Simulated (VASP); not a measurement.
TiSe2:

```xyz
3
Lattice="3.5360 0.0000 0.0000 -1.7680 3.0623 0.0000 0.0000 0.0000 6.0040" Properties=species:S:1:pos:R:3 pbc="T T T"
Ti    0.0000    0.0000    0.0000
Se    0.0000    2.0415    1.5322
Se    1.7680    1.0208    4.4718
```

* Program: VASP 6.6.1
* Task: relaxation of cell and atoms
* Functional: revPBE
* Dispersion: D3(BJ)
* Potentials or basis: VASP PAW PBE potentials, release 64 (Ti_sv, Se)
* Cutoff: 500 eV
* k mesh: 6 × 6 × 4
* Occupations: gaussian, width 0.01 eV
* Spin: no spin polarisation

At the start: pressure -2.8 GPa; volume 21.67 Å³/atom.

Where does the relaxation end?

Over 11 steps the energy falls by 24.5 meV/atom and the volume is 19.79 Å³/atom (-8.7 %); space group P-3m1 (No. 164, to 0.1 Å) before and after.

Step by step:
```csv
step,energy change (eV),largest force (eV/Å),pressure (GPa),volume (Å³)
1,0.0000,0.2020,-2.84,65.01
2,-0.0302,0.6135,1.36,61.47
3,-0.0315,0.5422,0.60,62.04
4,-0.0519,0.2298,0.04,61.28
5,-0.0540,0.0897,-0.19,60.94
6,-0.0640,0.0588,-0.24,60.47
7,-0.0734,0.0161,-0.21,59.54
8,-0.0735,0.0263,-0.20,59.44
9,-0.0735,0.0231,-0.20,59.47
10,-0.0732,0.0572,0.40,59.15
11,-0.0735,0.0044,0.00,59.36
```

Final structure:
```cif
data_structure
_symmetry_space_group_name_H-M 'P 1'
_symmetry_Int_Tables_number 1
_cell_length_a 3.4488
_cell_length_b 3.4488
_cell_length_c 5.7625
_cell_angle_alpha 90.000
_cell_angle_beta 90.000
_cell_angle_gamma 120.000
_cell_volume 59.36
loop_
_atom_site_label
_atom_site_type_symbol
_atom_site_fract_x
_atom_site_fract_y
_atom_site_fract_z
_atom_site_occupancy
Ti1 Ti 0.00000 0.00000 0.00000 1
Se1 Se 0.33333 0.66667 0.27114 1
Se2 Se 0.66667 0.33333 0.72886 1
```

Caveat: the PAW data sets were made with another functional, which shifts forces and pressure a little.

The revPBE+D3(BJ) cell relaxation behind this (3 atoms in its input) took 3.8 min on one MPI rank of Intel Xeon Platinum 8259CL (Skylake/Cascade Lake). Launch command: `mpirun -np 1 vasp_std > vasp.out`. The host was shared with other jobs, which can slow a run.
